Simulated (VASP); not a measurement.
Wanted: the native input for a VASP 6.6.1 run.

```yaml
Task: single point
Functional: PBEsol
Potentials_or_basis: VASP PAW PBE potentials, release 64 (Cs_sv, Br)
Cutoff: 500 eV
k_mesh: 6 × 6 × 6
Occupations: gaussian, width 0.01 eV
Spin: no spin polarisation
Dipole_correction: no
Further_INCAR_settings: ALGO = Normal; EDIFF = 1e-06; NBANDS = 15
```

The structure of CsBr lies in POSCAR:

```
CsBr
1.0
    4.3529235825      0.0000000000      0.0000000000
    0.0000000000      4.3529235825      0.0000000000
    0.0000000000      0.0000000000      4.3529235825
Cs Br
1 1
Direct
    0.0000000000      0.0000000000      0.0000000000
    0.5000000000      0.5000000000      0.5000000000
```

The input as run:

INCAR

```
  PREC = Accurate
  ENCUT = 500
  EDIFF = 1E-6
  ISMEAR = 0
  SIGMA = 0.01
  LREAL = F
  LASPH = T
  NELM = 120
  ALGO = Normal
  ISIF = 2
  LWAVE = F
  LCHARG = T
  GGA = PS
  LELF = T
  LVHAR = T
  NBANDS = 15
  GGA_COMPAT = F
```

KPOINTS

```
Automatic mesh
0
Gamma
  6 6 6
```

Potentials or basis: VASP PAW PBE potentials, release 64 (Cs_sv, Br).

Launch:

```console
$ cat potpaw_PBE.64/Cs_sv/POTCAR potpaw_PBE.64/Br/POTCAR > POTCAR
$ mpirun -np 1 vasp_std > vasp.out
```

Results of the run:

* Pressure: -1.0 GPa
* Band gap on the k mesh: 4.15 eV (least direct gap 4.17 eV)

Caveat: the PAW data sets were made with another functional, which shifts forces and pressure a little; spin-orbit coupling is left out, which moves the levels of the heavy elements.

Wall time 31 s on 1 thread of AMD EPYC 7R13, with other jobs on the host, peak memory 0.15 GiB.
